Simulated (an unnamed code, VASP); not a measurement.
**One calculation of MoSe2, two programs**

```
CELL_PARAMETERS angstrom
3.19500 0.00000 0.00000
-1.59750 2.76695 0.00000
0.00000 0.00000 32.68329
ATOMIC_POSITIONS crystal
Se 0.33333 0.66667 0.44785
Se 0.33333 0.66667 0.55213
Mo 0.00000 0.00000 0.49999
```

Alike in both runs: task single point; functional PBE; dispersion D3(BJ); k mesh 9 × 9 × 1; occupations gaussian, width 0.02 eV; no spin polarisation.

|  | VASP | unnamed code |
| --- | --- | --- |
| version | VASP 6.6.1 | unnamed code |
| potentials or method | VASP PAW PBE potentials, release 64 (Se, Mo_sv), cutoff 400 eV | scalar-relativistic, plane waves, PAW |
| valence electrons in the cell | 26 | 46 |

The unnamed code gave:

* gap on the k mesh at the Fermi level (eV): 1.52
* least direct gap on the mesh (eV): 1.85
* rms of the force components (eV/Å): 0.025

Task: Which values does VASP return?

Result: gap on the k mesh at the Fermi level (eV): 1.52; least direct gap on the mesh (eV): 1.85; rms of the force components (eV/Å): 0.045.

VASP's potentials hold 26 valence electrons a cell and the unnamed code's 46, so a difference there can come from the potentials and not from the codes. The unnamed code's warnings: structure snapped to symmetry.

Cost of the runs:

- unnamed code: 10 s of wall time on 2 threads of an Arm Neoverse N1, started by `dft run input.yaml --threads 2 --pin off --max-ram 6144MiB --backend cpu --events-out ev --progress --plain --runs-dir out`.

Each time is that of a single run on a host shared with other jobs, which can slow it. A run may also have computed things that aren't shown. The unnamed code was a development build.
